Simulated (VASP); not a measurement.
Cr: single point with PBE

Cr:

```
CELL_PARAMETERS angstrom
2.90479 0.00000 0.00000
0.00000 2.90479 0.00000
0.00000 0.00000 2.81366
ATOMIC_POSITIONS crystal
Cr 0.00000 0.00000 0.00000
Cr 0.50000 0.50000 0.50000
```

This cell differs from its parent crystal: biaxial strain in the a-b plane: +2.0 %.

```yaml
Program: VASP 6.6.1
Task: single point
Functional: PBE
Potentials_or_basis: VASP PAW PBE potentials, release 64 (Cr_pv)
Cutoff: 520 eV
k_mesh: 18 × 18 × 18
Occupations: gaussian, width 0.1 eV
Spin: no spin polarisation
Dipole_correction: no
Further_INCAR_settings: ALGO = Fast; EDIFF = 1e-06; NBANDS = 19
```

| Property | Result |
| --- | --- |
| Pressure | -6.9 GPa |
| Band gap on the k mesh | zero (bands 12 and 13 overlap by 1.62 eV) |

Stress tensor (GPa, compression positive):
```
-10.37   0.00   0.00
  0.00 -10.37   0.00
  0.00   0.00   0.06
```

Levels at points of the mesh, in eV from the Fermi level:
| k point | band 9 | band 10 | band 11 | band 12 | band 13 | band 14 | band 15 | band 16 |
| --- | --- | --- | --- | --- | --- | --- | --- | --- |
| (0.00, 0.00, 0.00) | -4.11 | -1.06 | -0.80 | -0.80 | 0.95 | 1.22 | 2.32 | 2.32 |
| (0.50, 0.00, 0.00) | -1.77 | -1.77 | -0.46 | -0.46 | -0.25 | -0.25 | 0.68 | 0.68 |
| (0.50, 0.50, 0.00) | -2.17 | -2.17 | 0.85 | 0.85 | 0.90 | 0.90 | 1.33 | 1.33 |
| (0.00, 0.00, 0.50) | -1.67 | -1.67 | -0.51 | -0.51 | -0.50 | -0.50 | 0.58 | 0.58 |
| (0.50, 0.00, 0.50) | -2.47 | -2.47 | 1.12 | 1.12 | 1.14 | 1.14 | 1.52 | 1.52 |
| (0.50, 0.50, 0.50) | -2.32 | -2.32 | -2.18 | -2.18 | 1.40 | 1.40 | 1.55 | 1.55 |

It took 8.4 min on 1 thread of AMD EPYC 7571, with other jobs on the host, peak memory 0.27 GiB.

Caveat: the cell differs from its parent crystal (biaxial strain in the a-b plane: +2.0 %); the stress differs along the axes, from -10 to 0 GPa; the run has no spin polarisation. Spin polarisation is off, so any magnetic state and its effect on volume and gap are missing.
